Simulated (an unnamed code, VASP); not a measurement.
## CoSn3 in VASP and in the unnamed code

```
CELL_PARAMETERS angstrom
4.49357 0.00000 0.00000
0.00000 4.49357 0.00000
0.00000 0.00000 4.49357
ATOMIC_POSITIONS crystal
Sn 0.00000 0.50000 0.50000
Sn 0.50000 0.00000 0.50000
Sn 0.50000 0.50000 0.00000
Co 0.00000 0.00000 0.00000
```

Alike in both runs: functional r2SCAN; k mesh 10 × 10 × 10; occupations gaussian, width 0.1 eV; collinear spin.

The unnamed code relaxed the structure, and its values are those at the end. VASP's run is a single point on that final structure, the one shown.

|  | VASP | unnamed code |
| --- | --- | --- |
| version | VASP 6.6.1 | unnamed code |
| potentials or method | VASP PAW PBE potentials, release 64 (Sn_d, Co) | scalar-relativistic, plane waves, PAW |
| plane-wave cutoff (eV) | 520 | 500 |
| valence electrons in the cell | 51 | 59 |

```tsv
	VASP	unnamed code	unnamed code less VASP
gap on the k mesh at the Fermi level (eV)	none	none	-
pressure (GPa)	-0.1	0.0	+0.02
net moment per atom (μB)	0.48	0.48	+0.007
size of the moment on the site where the two differ most (μB)	2.00	2.05	+0.046
```

VASP's potentials were made for PBE, not for r2SCAN. Site moments also hang on the region over which each program counts them. A gap of «none» marks a metal or a gap that the smearing closes. With one functional, cell and mesh, what is left measures potentials, basis and numerics. VASP's potentials hold 51 valence electrons a cell and the unnamed code's 59, so a difference there can come from the potentials and not from the codes.

Run times:

|  | VASP | unnamed code |
| --- | --- | --- |
| wall time | not given | 220 s |
| run on | 1 core | 1 thread |
| processor | virtual AMD Turin | Arm Neoverse V1 |
| launch command | `mpirun -np 1 vasp_std > vasp.out` | `dft run input.yaml --threads 1 --pin off --max-ram 2560MiB --backend cpu --events-out ev --progress --plain --runs-dir out` |

Each time is that of a single run on a host shared with other jobs, which can slow it. The unnamed code's time covers its whole relaxation, of 2 steps. The unnamed code was a development build. These times show the scale of the cost.
